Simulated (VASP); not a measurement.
# Si3N4 (P6_3/m) in VASP: single point with PBE

Aim: the single point of Si3N4 with PBE.

All numbers are computed with VASP 6.6.1; they aren't measurements. Logs are shortened: lines on timing, memory, paths and dates and some standing lists are left out, and cuts for length are marked.

## Step 1: The cell of the first run

Symmetry: P6_3/m, No. 176, hexagonal system. The conventional cell has a = 7.604 Å, b = 7.604 Å, c = 2.906 Å, α = 90.00°, β = 90.00°, γ = 120.00°. Within 2.3 Å of Si (site symmetry m) lie 4 N at 1.73 to 1.74 Å. Within 2.3 Å of N (site symmetry m) lie 3 Si at 1.74 Å. N (site symmetry -6) has 3 Si at 1.73 Å within 2.3 Å.

## Step 2: Single point, PBE

The input, INCAR:

```
PREC = Accurate
ENCUT = 520
EDIFF = 1E-6
ISMEAR = -1
SIGMA = 0.02
LREAL = F
LASPH = T
NELM = 60
ALGO = Normal
ISIF = 2
LWAVE = F
LCHARG = F
GGA = PE
NBANDS = 45
```

The input, KPOINTS:

```
regular mesh
0
Gamma
  4 4 10
```

The input, POSCAR:

```
Si3N4
1.0
    7.6044000000      0.0000000000      0.0000000000
   -3.8022000000      6.5856035805      0.0000000000
    0.0000000000      0.0000000000      2.9063000000
Si N
6 8
Direct
    0.7679797071      0.1740937654      0.2500000000
    0.5938859417      0.7679797071      0.7500000000
    0.8259062346      0.5938859417      0.2500000000
    0.2320202929      0.8259062346      0.7500000000
    0.4061140583      0.2320202929      0.2500000000
    0.1740937654      0.4061140583      0.7500000000
    0.0299692778      0.3298825530      0.2500000000
    0.7000867248      0.0299692778      0.7500000000
    0.6701174470      0.7000867248      0.2500000000
    0.9700307222      0.6701174470      0.7500000000
    0.2999132752      0.9700307222      0.2500000000
    0.3298825530      0.2999132752      0.7500000000
    0.6666666667      0.3333333333      0.2500000000
    0.3333333333      0.6666666667      0.7500000000
```

Potentials or basis: VASP PAW PBE potentials, release 64 (Si, N).

On the command line:

```bash
> cat potpaw_PBE.64/Si/POTCAR potpaw_PBE.64/N/POTCAR > POTCAR
> mpirun -np 1 vasp_std > vasp.out
```

OUTCAR:

```text
PREC = Accurate
   ENCUT = 520
   EDIFF = 1E-6
   ISMEAR = -1
   LREAL = F
   LASPH = T
   NELM = 60
   ISIF = 2
   GGA = PE

 ion  position               nearest neighbor table
   1  0.768  0.174  0.250-  13 1.73   7 1.74   8 1.74   8 1.74   3 3.00   5 3.00   2 3.05   2 3.05
                             6 3.05   6 3.05
   2  0.594  0.768  0.750-  14 1.73   8 1.74   9 1.74   9 1.74   6 3.00   4 3.00   1 3.05   1 3.05
                             3 3.05   3 3.05
   3  0.826  0.594  0.250-  13 1.73   9 1.74  10 1.74  10 1.74   1 3.00   5 3.00   4 3.05   4 3.05
                             2 3.05   2 3.05
   4  0.232  0.826  0.750-  14 1.73  10 1.74  11 1.74  11 1.74   6 3.00   2 3.00   5 3.05   5 3.05
                             3 3.05   3 3.05
   5  0.406  0.232  0.250-  13 1.73  11 1.74  12 1.74  12 1.74   3 3.00   1 3.00   4 3.05   4 3.05
                             6 3.05   6 3.05
   6  0.174  0.406  0.750-  14 1.73  12 1.74   7 1.74   7 1.74   4 3.00   2 3.00   1 3.05   1 3.05
                             5 3.05   5 3.05
   7  0.030  0.330  0.250-   1 1.74   6 1.74   6 1.74
   8  0.700  0.030  0.750-   2 1.74   1 1.74   1 1.74
   9  0.670  0.700  0.250-   3 1.74   2 1.74   2 1.74
  10  0.970  0.670  0.750-   4 1.74   3 1.74   3 1.74
  11  0.300  0.970  0.250-   5 1.74   4 1.74   4 1.74
  12  0.330  0.300  0.750-   6 1.74   5 1.74   5 1.74
  13  0.667  0.333  0.250-   1 1.73   3 1.73   5 1.73
  14  0.333  0.667  0.750-   4 1.73   6 1.73   2 1.73

  LATTYP: Found a hexagonal cell.
 ALAT       =     7.6044000000
 C/A-ratio  =     0.3821866288

  Lattice vectors:

 A1 = (   7.6044000000,   0.0000000000,   0.0000000000)
 A2 = (  -3.8022000000,   6.5856035805,   0.0000000000)
 A3 = (   0.0000000000,   0.0000000000,   2.9063000000)

Analysis of symmetry for initial positions (statically):
=====================================================================
 Subroutine PRICEL returns:
 Original cell was already a primitive cell.

 Routine SETGRP: Setting up the symmetry group for a
 hexagonal supercell.

 Subroutine GETGRP returns: Found 12 space group operations
 (whereof  6 operations were pure point group operations)
 out of a pool of 24 trial point group operations.

The static configuration has the point symmetry S_6 .
 The point group associated with its full space group is C_6h.

Analysis of symmetry for dynamics (positions and initial velocities):
=====================================================================
 Subroutine PRICEL returns:
 Original cell was already a primitive cell.

 Routine SETGRP: Setting up the symmetry group for a
 hexagonal supercell.

 Subroutine GETGRP returns: Found 12 space group operations
 (whereof  6 operations were pure point group operations)
 out of a pool of 24 trial point group operations.

The dynamic configuration has the point symmetry S_6 .
 The point group associated with its full space group is C_6h.

 Subroutine INISYM returns: Found 12 space group operations
 (whereof  6 operations are pure point group operations),
 and found     1 'primitive' translations

----------------------------------------------------------------------------------------

                                     Primitive cell

  volume of cell :     145.5462

  direct lattice vectors                    reciprocal lattice vectors
     7.604400000  0.000000000  0.000000000     0.131502814  0.075923185  0.000000000
    -3.802200000  6.585603580  0.000000000     0.000000000  0.151846370  0.000000000
     0.000000000  0.000000000  2.906300000     0.000000000  0.000000000  0.344080102

  length of vectors
     7.604400000  7.604400000  2.906300000     0.151846370  0.151846370  0.344080102

  position of ions in fractional coordinates (direct lattice)
     0.767979707  0.174093765  0.250000000
     0.593885942  0.767979707  0.750000000
[... 28 lines left out ...]
                14          14

----------------------------------------------------------------------------------------

 KPOINTS: regular mesh

Automatic generation of k-mesh.
 Grid dimensions read from file:
 generate k-points for:    4    4   10

 Generating k-lattice:

  Cartesian coordinates                     Fractional coordinates (reciprocal lattice)
     0.032875704  0.018980796  0.000000000     0.250000000  0.000000000  0.000000000
     0.000000000  0.037961593  0.000000000     0.000000000  0.250000000  0.000000000
     0.000000000  0.000000000  0.034408010     0.000000000  0.000000000  0.100000000

  Length of vectors
     0.037961593  0.037961593  0.034408010

  Shift w.r.t. Gamma in fractional coordinates (k-lattice)
     0.000000000  0.000000000  0.000000000

 Subroutine IBZKPT returns following result:
 ===========================================

 Found     24 irreducible k-points:

 Following reciprocal coordinates:
            Coordinates               Weight
  0.000000  0.000000  0.000000      1.000000
  0.250000  0.000000  0.000000      6.000000
  0.500000  0.000000  0.000000      3.000000
  0.250000  0.250000  0.000000      6.000000
  0.000000  0.000000  0.100000      2.000000
  0.250000  0.000000  0.100000     12.000000
[... 16 lines left out ...]
  0.500000  0.000000  0.500000      3.000000
  0.250000  0.250000  0.500000      6.000000
   k-points           NKPTS =     24   k-points in BZ     NKDIM =     24   number of bands    NBANDS=     45
   number of dos      NEDOS =    301   number of ions     NIONS =     14
   total plane-waves  NPLWV =  86400
   dimension x,y,z NGX =    60 NGY =   60 NGZ =   24
   dimension x,y,z NGXF=   120 NGYF=  120 NGZF=   48
   ions per type =               6   8
   NGX,Y,Z   is equivalent  to a cutoff of  13.12, 13.12, 13.73 a.u.
   NGXF,Y,Z  is equivalent  to a cutoff of  26.23, 26.23, 27.46 a.u.
 SYSTEM =  unknown system
   PREC   = accura    normal or accurate (medium, high low for compatibility)
   ISTART =      0    job   : 0-new  1-cont  2-samecut
   ICHARG =      2    charge: 1-file 2-atom 10-const
   ISPIN  =      1    spin polarized calculation?
   LNONCOLLINEAR =      F non collinear calculations
   LSORBIT =      F    spin-orbit coupling
   LASPH  =      T    aspherical Exc in radial PAW
   ENCUT  =  520.0 eV  38.22 Ry    6.18 a.u.  14.14 14.14  5.40*2*pi/ulx,y,z
   NELM   =     60;   NELMIN=  2; NELMDL= -5     # of ELM steps
   EDIFF  = 0.1E-05   stopping-criterion for ELM
   LREAL  =      F    real-space projection
   EDIFFG = 0.1E-04   stopping-criterion for IOM
   NSW    =      0    number of steps for IOM
   IBRION =     -1    ionic relax: 0-MD 1-quasi-New 2-CG
   NFREE  =      0    steps in history (QN), initial steepest desc. (CG)
   ISIF   =      2    stress and relaxation
   ISYM   =      2    0-nonsym 1-usesym 2-fastsym
   POTIM  = 0.5000    time-step for ionic-motion
   TEBEG  =    0.0;   TEEND  =   0.0 temperature during run
   PSTRESS=    0.0 pullay stress
   NELECT =      64.0000    total number of electrons
   NUPDOWN=      -1.0000    fix difference up-down
   EMIN   =  10.00;   EMAX   =-10.00  energy-range for DOS
   EFERMI =   0.00;   METHOD = LEGACY
   ISMEAR =    -1;   SIGMA  =   0.02  broadening in eV -4-tet -1-fermi 0-gaus
   EFERMI_NEDOS =   21; number of points for ismear=-14 and -15
   IALGO  =     38    algorithm
   IMIX   =      4    mixing-type and parameters
     AMIX     =   0.40;   BMIX     =  1.00
     AMIX_MAG =   1.60;   BMIX_MAG =  1.00
  volume/ion in A,a.u.               =      10.40        70.16
  Fermi-wavevector in a.u.,A,eV,Ry     =   1.244900  2.352520 21.085986  1.549776
  Thomas-Fermi vector in A             =   2.379146
   LORBIT       =      0    0 simple, 1 ext, 2 COOP (PROOUT), +10 PAW based schemes
   GGA     = PE    functional components
   LHFCALC =     F    Hartree Fock is set to
   AEXX    =    0.0000 exact exchange contribution
   IVDW    =     0    specifies the selected vdW correction
   LEPSILON=     F    determine dielectric tensor
   LRPA    =     F    only Hartree local field effects (RPA)
 non-spin polarized calculation
  energy-cutoff  :      520.00
  volume of cell :      145.55
 maximum number of plane-waves:      3965
 NGX is ok and might be reduce to    60

 number of electron      63.9999992 magnetization

 Free energy of the ion-electron system (eV)
  ---------------------------------------------------
  ext. energy  EPLUGINS =         0.00000000
  ---------------------------------------------------
  free energy    TOTEN  =      -114.49238712 eV

  energy without entropy =     -114.49238712  energy(sigma->0) =     -114.49238712

 E-fermi :   7.2246     XC(G=0): -10.8087

 val. band max:        6.7687923597   @ k =   0.0000   0.0000   0.2000
 cond. band min:      11.0957030466   @ k =   0.0000   0.0000   0.0000
 fundamental gap:      4.3269106869
 Fermi energy:         7.2246007779

 k-point     1 :       0.0000    0.0000    0.0000
  band No.  band energies     occupation
      1     -11.4558      2.00000
      2      -9.9939      2.00000
      3      -9.9939      2.00000
      4      -9.3487      2.00000
      5      -9.2224      2.00000
      6      -9.2224      2.00000
[... 1117 lines left out ...]
     43      14.4079      0.00000
     44      14.4079      0.00000
 [bands above 44 left out]

------------------------ aborting loop because EDIFF is reached ----------------------------------------

  FORCE on cell =-STRESS in cart. coord.  units (eV):
  Direction    XX          YY          ZZ          XY          YZ          ZX
  --------------------------------------------------------------------------------------
  -------------------------------------------------------------------------------------
  Total        4.7470225      4.7470225      4.7293148     -0.0000000     -0.0000000     -0.0000000
  in kB       52.2553659     52.2553659     52.0604390     -0.0000004     -0.0000000     -0.0000000
  external PRESSURE =      52.1903903 kB  Pullay stress =       0.0000000 kB

 VOLUME and BASIS-vectors are now :
 -----------------------------------------------------------------------------
  energy-cutoff  :      520.00
  volume of cell :      145.55
      direct lattice vectors                 reciprocal lattice vectors
     7.604400000  0.000000000  0.000000000     0.131502814  0.075923185  0.000000000
    -3.802200000  6.585603580  0.000000000     0.000000000  0.151846370  0.000000000
     0.000000000  0.000000000  2.906300000     0.000000000  0.000000000  0.344080102

 POSITION                                       TOTAL-FORCE (eV/Angst)
 -----------------------------------------------------------------------------------
      5.17809      1.14651      0.72657        -0.011827      0.000642      0.000000
      1.59613      5.05761      2.17972        -0.006470     -0.009922      0.000000
      4.02245      3.91110      0.72657         0.005358     -0.010564      0.000000
     -1.37589      5.43909      2.17972         0.011827     -0.000642     -0.000000
      2.20607      1.52799      0.72657         0.006470      0.009922      0.000000
     -0.22025      2.67451      2.17972        -0.005358      0.010564     -0.000000
     -1.02638      2.17248      0.72657        -0.004828     -0.014001     -0.000000
      5.20979      0.19737      2.17972         0.009711     -0.011182      0.000000
      2.43397      4.61049      0.72657         0.014539      0.002819     -0.000000
      4.82858      4.41313      2.17972         0.004828      0.014001     -0.000000
     -1.40759      6.38824      0.72657        -0.009711      0.011182      0.000000
      1.36823      1.97511      2.17972        -0.014539     -0.002819      0.000000
      3.80220      2.19520      0.72657        -0.000000      0.000000      0.000000
     -0.00000      4.39040      2.17972        -0.000000      0.000000     -0.000000
 -----------------------------------------------------------------------------------
    total drift:                                0.000000     -0.000000     -0.000000

  FREE ENERGIE OF THE ION-ELECTRON SYSTEM (eV)
  ---------------------------------------------------
  free  energy   TOTEN  =      -114.4923871239 eV

  energy  without entropy=     -114.4923871239  energy(sigma->0) =     -114.49238712
```

It took 89 s on 1 thread of Intel Xeon 6975P-C (Granite Rapids), shared host; peak memory 0.32 GiB.

What came out:

* Free energy: -114.4924 eV
* Pressure: 5.2 GPa
* Largest force: 0.015 eV/Å
* Band gap on the k mesh: 4.33 eV (least direct gap 4.52 eV)

Forces in eV/Å, atoms in the order of the input:
```
Si  -0.012  0.001  0.000
Si  -0.006 -0.010  0.000
Si   0.005 -0.011  0.000
Si   0.012 -0.001  0.000
Si   0.006  0.010  0.000
Si  -0.005  0.011  0.000
N   -0.005 -0.014  0.000
N    0.010 -0.011  0.000
N    0.015  0.003  0.000
N    0.005  0.014  0.000
N   -0.010  0.011  0.000
N   -0.015 -0.003  0.000
N    0.000  0.000  0.000
N    0.000  0.000  0.000
```

Caveat: the cell stands under pressure. A k mesh can miss the band edges.
